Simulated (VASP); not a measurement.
# ZnF2 (P4_2/mnm) in VASP: further runs

Runs on ZnF2. Level: PBE. Tasks: single point.

Everything below comes from runs of VASP 6.6.1. Logs are shortened: lines on timing, memory, paths and dates and some standing lists are left out, and cuts for length are marked.

### 1 The cell of the first run

Symmetry: P4_2/mnm, No. 136, tetragonal system. Conventional cell: a = 4.719 Å, b = 4.719 Å, c = 3.154 Å, α = 90.00°, β = 90.00°, γ = 90.00°. Within 2.7 Å of Zn (site symmetry mmm) lie 6 F at 2.02 to 2.05 Å. F (site symmetry m2m) has 3 Zn at 2.02 to 2.05 Å and 1 F at 2.63 Å within 2.7 Å.

### 2 Single point, PBE (11.71 Å³/atom)

Input file INCAR:

```
PREC     = Accurate       # precision mode
ENCUT    = 600            # plane-wave cutoff, eV
EDIFF    = 1E-6           # SCF threshold, eV
ISMEAR   = 0              # smearing method
SIGMA    = 0.05           # smearing width, eV
LREAL    = F              # projectors in reciprocal space
LASPH    = T              # aspherical terms in the spheres
NELM     = 120            # most SCF steps
ALGO     = Normal         # electronic algorithm
ISIF     = 2              # what is computed and relaxed
LWAVE    = F              # write WAVECAR
LCHARG   = F              # write CHGCAR
GGA      = PE             # functional
NBANDS   = 35             # bands
GGA_COMPAT= F
```

Input file KPOINTS:

```
Automatic mesh
0
Gamma
  6 6 10
```

Input file POSCAR:

```
ZnF2
1.0
    4.7191621913      0.0000000000      0.0000000000
    0.0000000000      4.7191621913      0.0000000000
    0.0000000000      0.0000000000      3.1539137257
Zn F
2 4
Direct
    0.0000000000      0.0000000000      0.0000000000
    0.5000000000      0.5000000000      0.5000000000
    0.3029645918      0.3029645918      0.0000000000
    0.1970354082      0.8029645918      0.5000000000
    0.6970354082      0.6970354082      0.0000000000
    0.8029645918      0.1970354082      0.5000000000
```

Potentials or basis: VASP PAW PBE potentials, release 64 (Zn, F).

Run with:

```console
$ cat potpaw_PBE.64/Zn/POTCAR potpaw_PBE.64/F/POTCAR > POTCAR
$ mpirun -np 1 vasp_std > vasp.out
```

OUTCAR:

```text
PREC = Accurate
   ENCUT = 600
   EDIFF = 1E-6
   ISMEAR = 0
   LREAL = F
   LASPH = T
   NELM = 120
   ISIF = 2
   GGA = PE

 ion  position               nearest neighbor table
   1  0.000  0.000  0.000-   3 2.02   5 2.02   4 2.05   6 2.05   4 2.05   6 2.05
   2  0.500  0.500  0.500-   4 2.02   6 2.02   5 2.05   3 2.05   3 2.05   5 2.05
   3  0.303  0.303  0.000-   1 2.02   2 2.05   2 2.05
   4  0.197  0.803  0.500-   2 2.02   1 2.05   1 2.05
   5  0.697  0.697  0.000-   1 2.02   2 2.05   2 2.05
   6  0.803  0.197  0.500-   2 2.02   1 2.05   1 2.05

  LATTYP: Found a simple tetragonal cell.
 ALAT       =     4.7191621913
 C/A-ratio  =     0.6683206887

  Lattice vectors:

 A1 = (   4.7191621913,   0.0000000000,   0.0000000000)
 A2 = (   0.0000000000,   4.7191621913,   0.0000000000)
 A3 = (   0.0000000000,   0.0000000000,   3.1539137257)

Analysis of symmetry for initial positions (statically):
=====================================================================
 Subroutine PRICEL returns:
 Original cell was already a primitive cell.

 Routine SETGRP: Setting up the symmetry group for a
 simple tetragonal supercell.

 Subroutine GETGRP returns: Found 16 space group operations
 (whereof  8 operations were pure point group operations)
 out of a pool of 16 trial point group operations.

The static configuration has the point symmetry D_2h.
 The point group associated with its full space group is D_4h.

Analysis of symmetry for dynamics (positions and initial velocities):
=====================================================================
 Subroutine PRICEL returns:
 Original cell was already a primitive cell.

 Routine SETGRP: Setting up the symmetry group for a
 simple tetragonal supercell.

 Subroutine GETGRP returns: Found 16 space group operations
 (whereof  8 operations were pure point group operations)
 out of a pool of 16 trial point group operations.

The dynamic configuration has the point symmetry D_2h.
 The point group associated with its full space group is D_4h.

 Subroutine INISYM returns: Found 16 space group operations
 (whereof  8 operations are pure point group operations),
 and found     1 'primitive' translations

----------------------------------------------------------------------------------------

                                     Primitive cell

  volume of cell :      70.2392

  direct lattice vectors                    reciprocal lattice vectors
     4.719162191  0.000000000  0.000000000     0.211902020  0.000000000  0.000000000
     0.000000000  4.719162191  0.000000000     0.000000000  0.211902020  0.000000000
     0.000000000  0.000000000  3.153913726     0.000000000  0.000000000  0.317066378

  length of vectors
     4.719162191  4.719162191  3.153913726     0.211902020  0.211902020  0.317066378

  position of ions in fractional coordinates (direct lattice)
     0.000000000  0.000000000  0.000000000
     0.500000000  0.500000000  0.500000000
     0.302964592  0.302964592  0.000000000
     0.197035408  0.802964592  0.500000000
     0.697035408  0.697035408  0.000000000
     0.802964592  0.197035408  0.500000000

  ion indices of the primitive-cell ions
   primitive index   ion index
                 1           1
                 2           2
                 3           3
                 4           4
                 5           5
                 6           6

----------------------------------------------------------------------------------------

 KPOINTS: Automatic mesh

Automatic generation of k-mesh.
 Grid dimensions read from file:
 generate k-points for:    6    6   10

 Generating k-lattice:

  Cartesian coordinates                     Fractional coordinates (reciprocal lattice)
     0.035317003  0.000000000  0.000000000     0.166666667  0.000000000  0.000000000
     0.000000000  0.035317003  0.000000000     0.000000000  0.166666667  0.000000000
     0.000000000  0.000000000  0.031706638     0.000000000  0.000000000  0.100000000

  Length of vectors
     0.035317003  0.035317003  0.031706638

  Shift w.r.t. Gamma in fractional coordinates (k-lattice)
     0.000000000  0.000000000  0.000000000

 Subroutine IBZKPT returns following result:
 ===========================================

 Found     60 irreducible k-points:

 Following reciprocal coordinates:
            Coordinates               Weight
  0.000000  0.000000  0.000000      1.000000
  0.166667  0.000000  0.000000      4.000000
  0.333333  0.000000  0.000000      4.000000
  0.500000  0.000000  0.000000      2.000000
  0.166667  0.166667  0.000000      4.000000
  0.333333  0.166667  0.000000      8.000000
[... 16 lines left out ...]
  0.333333  0.000000  0.200000      8.000000
  0.500000  0.000000  0.200000      4.000000
 [... further k-points ...]
   k-points           NKPTS =     60   k-points in BZ     NKDIM =     60   number of bands    NBANDS=     35
   number of dos      NEDOS =    301   number of ions     NIONS =      6
   total plane-waves  NPLWV =  44800
   dimension x,y,z NGX =    40 NGY =   40 NGZ =   28
   dimension x,y,z NGXF=    80 NGYF=   80 NGZF=   56
   ions per type =               2   4
   NGX,Y,Z   is equivalent  to a cutoff of  14.09, 14.09, 14.76 a.u.
   NGXF,Y,Z  is equivalent  to a cutoff of  28.18, 28.18, 29.52 a.u.
 SYSTEM =  unknown system
   PREC   = accura    normal or accurate (medium, high low for compatibility)
   ISTART =      0    job   : 0-new  1-cont  2-samecut
   ICHARG =      2    charge: 1-file 2-atom 10-const
   ISPIN  =      1    spin polarized calculation?
   LNONCOLLINEAR =      F non collinear calculations
   LSORBIT =      F    spin-orbit coupling
   LASPH  =      T    aspherical Exc in radial PAW
   ENCUT  =  600.0 eV  44.10 Ry    6.64 a.u.   9.43  9.43  6.30*2*pi/ulx,y,z
   NELM   =    120;   NELMIN=  2; NELMDL= -5     # of ELM steps
   EDIFF  = 0.1E-05   stopping-criterion for ELM
   LREAL  =      F    real-space projection
   EDIFFG = 0.1E-04   stopping-criterion for IOM
   NSW    =      0    number of steps for IOM
   IBRION =     -1    ionic relax: 0-MD 1-quasi-New 2-CG
   NFREE  =      0    steps in history (QN), initial steepest desc. (CG)
   ISIF   =      2    stress and relaxation
   ISYM   =      2    0-nonsym 1-usesym 2-fastsym
   POTIM  = 0.5000    time-step for ionic-motion
   TEBEG  =    0.0;   TEEND  =   0.0 temperature during run
   PSTRESS=    0.0 pullay stress
   NELECT =      52.0000    total number of electrons
   NUPDOWN=      -1.0000    fix difference up-down
   EMIN   =  10.00;   EMAX   =-10.00  energy-range for DOS
   EFERMI =   0.00;   METHOD = LEGACY
   ISMEAR =     0;   SIGMA  =   0.05  broadening in eV -4-tet -1-fermi 0-gaus
   EFERMI_NEDOS =   21; number of points for ismear=-14 and -15
   IALGO  =     38    algorithm
   IMIX   =      4    mixing-type and parameters
     AMIX     =   0.40;   BMIX     =  1.00
     AMIX_MAG =   1.60;   BMIX_MAG =  1.00
  volume/ion in A,a.u.               =      11.71        79.00
  Fermi-wavevector in a.u.,A,eV,Ry     =   1.480981  2.798648 29.841711  2.193304
  Thomas-Fermi vector in A             =   2.594948
   LORBIT       =      0    0 simple, 1 ext, 2 COOP (PROOUT), +10 PAW based schemes
   GGA     = PE    functional components
   LHFCALC =     F    Hartree Fock is set to
   AEXX    =    0.0000 exact exchange contribution
   IVDW    =     0    specifies the selected vdW correction
   LEPSILON=     F    determine dielectric tensor
   LRPA    =     F    only Hartree local field effects (RPA)
 non-spin polarized calculation
 Gauss-broadening in eV      SIGMA  =   0.05
  energy-cutoff  :      600.00
  volume of cell :       70.24
 maximum number of plane-waves:      2372
 NGX is ok and might be reduce to    40

 number of electron      52.0000006 magnetization

 Free energy of the ion-electron system (eV)
  ---------------------------------------------------
  ext. energy  EPLUGINS =         0.00000000
  ---------------------------------------------------
  free energy    TOTEN  =       -23.19958710 eV

  energy without entropy =      -23.19958710  energy(sigma->0) =      -23.19958710

 E-fermi :  -1.0013     XC(G=0): -10.2113

 val. band max:       -1.2475615412   @ k =   0.0000   0.0000   0.0000
 cond. band min:       2.2165810539   @ k =   0.0000   0.0000   0.0000
 fundamental gap:      3.4641425951
 Fermi energy:        -1.0012591486

 k-point     1 :       0.0000    0.0000    0.0000
  band No.  band energies     occupation
      1     -23.0349      2.00000
      2     -22.2839      2.00000
      3     -22.2839      2.00000
      4     -22.2465      2.00000
      5      -7.3828      2.00000
      6      -6.5240      2.00000
[... 27 lines left out ...]
     34      13.7334      0.00000
     35      13.7334      0.00000

 k-point     2 :       0.1667    0.0000    0.0000
  band No.  band energies     occupation
      1     -22.9935      2.00000
      2     -22.3745      2.00000
      3     -22.2752      2.00000
      4     -22.2117      2.00000
      5      -7.2494      2.00000
      6      -6.4789      2.00000
[... 27 lines left out ...]
     34      14.1976      0.00000
     35      14.3244      0.00000

 k-point     3 :       0.3333    0.0000    0.0000
  band No.  band energies     occupation
      1     -22.8775      2.00000
      2     -22.5308      2.00000
      3     -22.2524      2.00000
      4     -22.2055      2.00000
      5      -6.8918      2.00000
      6      -6.3862      2.00000
[... 27 lines left out ...]
     34      14.6406      0.00000
     35      14.9655      0.00000

 k-point     4 :       0.5000    0.0000    0.0000
  band No.  band energies     occupation
      1     -22.7113      2.00000
      2     -22.7113      2.00000
      3     -22.2246      2.00000
      4     -22.2246      2.00000
      5      -6.4845      2.00000
      6      -6.4845      2.00000
[... 27 lines left out ...]
     34      14.3866      0.00000
     35      15.2613      0.00000

 k-point     5 :       0.1667    0.1667    0.0000
  band No.  band energies     occupation
      1     -22.9544      2.00000
      2     -22.4071      2.00000
      3     -22.2947      2.00000
      4     -22.2037      2.00000
      5      -7.1670      2.00000
      6      -6.4186      2.00000
[... 638 lines left out ...]
 k-point    22 :       0.1667    0.0000    0.2000
  band No.  band energies     occupation
      1     -22.8766      2.00000
      2     -22.3526      2.00000
      3     -22.2634      2.00000
      4     -22.2290      2.00000
      5      -6.9671      2.00000
      6      -6.3493      2.00000
[... 27 lines left out ...]
     34      13.3596      0.00000
     35      13.5095      0.00000

 k-point    23 :       0.3333    0.0000    0.2000
  band No.  band energies     occupation
      1     -22.7762      2.00000
      2     -22.4814      2.00000
      3     -22.2494      2.00000
      4     -22.2220      2.00000
      5      -6.6564      2.00000
      6      -6.2014      2.00000
[... 27 lines left out ...]
     34      13.4382      0.00000
     35      13.8795      0.00000

 k-point    24 :       0.5000    0.0000    0.2000
  band No.  band energies     occupation
      1     -22.6336      2.00000
      2     -22.6336      2.00000
      3     -22.2326      2.00000
      4     -22.2326      2.00000
      5      -6.2690      2.00000
      6      -6.2690      2.00000
[... 27 lines left out ...]
     34      13.1824      0.00000
     35      15.0529      0.00000

 [... further k-points ...]
[... 5 lines left out ...]
  --------------------------------------------------------------------------------------
  -------------------------------------------------------------------------------------
  Total        2.1110660      2.1110660      2.2397529     -0.0000000      0.0000000      0.0000000
  in kB       48.1540457     48.1540457     51.0894314     -0.0000000      0.0000000      0.0000000
  external PRESSURE =      49.1325076 kB  Pullay stress =       0.0000000 kB

 VOLUME and BASIS-vectors are now :
 -----------------------------------------------------------------------------
  energy-cutoff  :      600.00
  volume of cell :       70.24
      direct lattice vectors                 reciprocal lattice vectors
     4.719162191  0.000000000  0.000000000     0.211902020  0.000000000  0.000000000
     0.000000000  4.719162191  0.000000000     0.000000000  0.211902020  0.000000000
     0.000000000  0.000000000  3.153913726     0.000000000  0.000000000  0.317066378

 POSITION                                       TOTAL-FORCE (eV/Angst)
 -----------------------------------------------------------------------------------
      0.00000      0.00000      0.00000         0.000000      0.000000     -0.000000
      2.35958      2.35958      1.57696         0.000000      0.000000     -0.000000
      1.42974      1.42974      0.00000         0.001829      0.001829     -0.000000
      0.92984      3.78932      1.57696        -0.001829      0.001829     -0.000000
      3.28942      3.28942      0.00000        -0.001829     -0.001829      0.000000
      3.78932      0.92984      1.57696         0.001829     -0.001829      0.000000
 -----------------------------------------------------------------------------------
    total drift:                                0.000000     -0.000000      0.000000

  FREE ENERGIE OF THE ION-ELECTRON SYSTEM (eV)
  ---------------------------------------------------
  free  energy   TOTEN  =       -23.1995871026 eV

  energy  without entropy=      -23.1995871026  energy(sigma->0) =      -23.19958710
```

Run time: 94 s. Hardware: 1 thread of AMD EPYC 9R45 (Zen 5), shared host; peak memory 0.25 GiB.

What came out:

* Free energy: -23.1996 eV
* Pressure: 4.9 GPa
* Band gap on the k mesh: 3.46 eV

Forces on the atoms (eV/Å):
```
Zn   0.000  0.000  0.000
Zn   0.000  0.000  0.000
F    0.002  0.002  0.000
F   -0.002  0.002  0.000
F   -0.002 -0.002  0.000
F    0.002 -0.002  0.000
```

Caveat: the cell stands under pressure. A k mesh can miss the band edges.

### 3 Single point, PBE (11.95 Å³/atom)

This run uses another cell than the first one, of 11.95 Å³/atom.

Input file INCAR:

```
SYSTEM = ZnF2
ALGO = Normal ; EDIFF = 1E-6
ENCUT = 600 ; GGA = PE
GGA_COMPAT = .FALSE. ; ISIF = 2
ISMEAR = 0 ; LASPH = .TRUE.
LCHARG = .FALSE. ; LREAL = .FALSE.
LWAVE = .FALSE. ; NBANDS = 35
NELM = 120 ; PREC = Accurate
SIGMA = 0.05
```

Input file KPOINTS:

```
k-points
0
G
  6 6 10
  0 0 0
```

Input file POSCAR:

```
ZnF2
1.0
    4.7602580458      0.0000000000      0.0000000000
    0.0000000000      4.7602580458      0.0000000000
    0.0000000000      0.0000000000      3.1642695192
Zn F
2 4
Direct
    0.0000000000      0.0000000000      0.0000000000
    0.5000000000      0.5000000000      0.5000000000
    0.3036275415      0.3036275415      0.0000000000
    0.1963724585      0.8036275415      0.5000000000
    0.6963724585      0.6963724585      0.0000000000
    0.8036275415      0.1963724585      0.5000000000
```

Potentials or basis: VASP PAW PBE potentials, release 64 (Zn, F).

Run with:

```console
$ cat potpaw_PBE.64/Zn/POTCAR potpaw_PBE.64/F/POTCAR > POTCAR
$ mpirun -np 1 vasp_std > vasp.out
```

Wall time 93 s (1 thread of AMD EPYC 9R45 (Zen 5), shared host); peak memory 0.25 GiB.

It converged, with:

```yaml
Free_energy: -23.2362 eV
Pressure: 2.5 GPa
Largest_force: 0.008 eV/Å
Band_gap_on_the_k_mesh: 3.46 eV
```

Forces in eV/Å, atoms in the order of the input:
```
Zn   0.000  0.000  0.000
Zn   0.000  0.000  0.000
F   -0.006 -0.006  0.000
F    0.006 -0.006  0.000
F    0.006  0.006  0.000
F   -0.006  0.006  0.000
```

Stress tensor (GPa, compression positive):
```
2.43 0.00 0.00
0.00 2.43 0.00
0.00 0.00 2.76
```

Levels at points of the mesh, in eV from the valence-band top:
```
           k point  band 23  band 24  band 25  band 26  band 27  band 28  band 29  band 30
(0.00, 0.00, 0.00)    -1.01    -0.29    -0.29     0.00     3.46     9.15     9.65     9.65
(0.50, 0.00, 0.00)    -0.59    -0.59    -0.37    -0.37     6.01     6.01    10.54    10.54
(0.50, 0.50, 0.00)    -1.13    -1.13    -0.31    -0.31     6.89     6.89     9.17     9.17
(0.00, 0.00, 0.50)    -1.24    -1.24    -1.17    -1.17     8.12     8.12    11.81    11.81
(0.50, 0.00, 0.50)    -1.21    -1.21    -0.03    -0.03     8.59     8.59    10.30    10.30
(0.50, 0.50, 0.50)    -1.17    -1.17    -0.76    -0.76     7.95     7.95    11.50    11.50
```

[end of part 1 of 2]
